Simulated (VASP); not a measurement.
SiRu:

```xyz
8
Lattice="4.6288 0.0000 0.0000 0.0000 4.6288 0.0000 0.0000 0.0000 4.6288" Properties=species:S:1:pos:R:3 pbc="T T T"
Ru    0.5990    0.5990    0.5990
Ru    1.7154    4.0298    2.9134
Ru    2.9134    1.7154    4.0298
Ru    4.0298    2.9134    1.7154
Si    3.8770    3.8770    3.8770
Si    3.0662    0.7518    1.5626
Si    1.5626    3.0662    0.7518
Si    0.7518    1.5626    3.0662
```

- Program: VASP 6.6.1
- Task: relaxation of cell and atoms
- Functional: LDA
- Potentials or basis: VASP PAW LDA potentials, release 64 (Ru_pv, Si)
- Cutoff: 370 eV
- k mesh: 4 × 4 × 4
- Occupations: gaussian, width 0.03 eV
- Spin: no spin polarisation

At the start: pressure 7.1 GPa; volume 12.40 Å³/atom.

Question: How do energy, volume and symmetry change on relaxing?

Answer: Over 10 steps the energy falls by 9.3 meV/atom and the volume is 12.66 Å³/atom (+2.1 %); space group P2_13 (No. 198, to 0.1 Å) before and after.

The path:
```csv
step,energy change (eV),largest force (eV/Å),pressure (GPa),volume (Å³)
1,0.0000,0.3272,7.12,99.17
2,0.2219,0.3365,-14.15,107.30
3,-0.0556,0.0967,-0.30,101.60
4,-0.0556,0.1014,-0.16,101.55
5,-0.0556,0.1057,-0.02,101.50
6,-0.0572,0.0697,0.00,101.40
7,-0.0584,0.0063,0.09,101.21
8,-0.0584,0.0061,-0.17,101.33
9,-0.0585,0.0024,-0.03,101.28
10,-0.0745,0.0026,0.04,101.28
```

Final structure:
```
CELL_PARAMETERS angstrom
4.66126 0.00000 0.00000
0.00000 4.66126 0.00000
0.00000 0.00000 4.66126
ATOMIC_POSITIONS crystal
Ru 0.13157 0.13157 0.13157
Ru 0.36843 0.86843 0.63157
Ru 0.63157 0.36843 0.86843
Ru 0.86843 0.63157 0.36843
Si 0.83837 0.83837 0.83837
Si 0.66163 0.16163 0.33837
Si 0.33837 0.66163 0.16163
Si 0.16163 0.33837 0.66163
```

The LDA cell relaxation behind this (8 atoms in its input) needed 2.3 min (wall time) on 2 MPI ranks of Intel Xeon Platinum 8259CL (Skylake/Cascade Lake). Launch command: `mpirun -np 2 vasp_std > vasp.out`. The host was shared with other jobs.
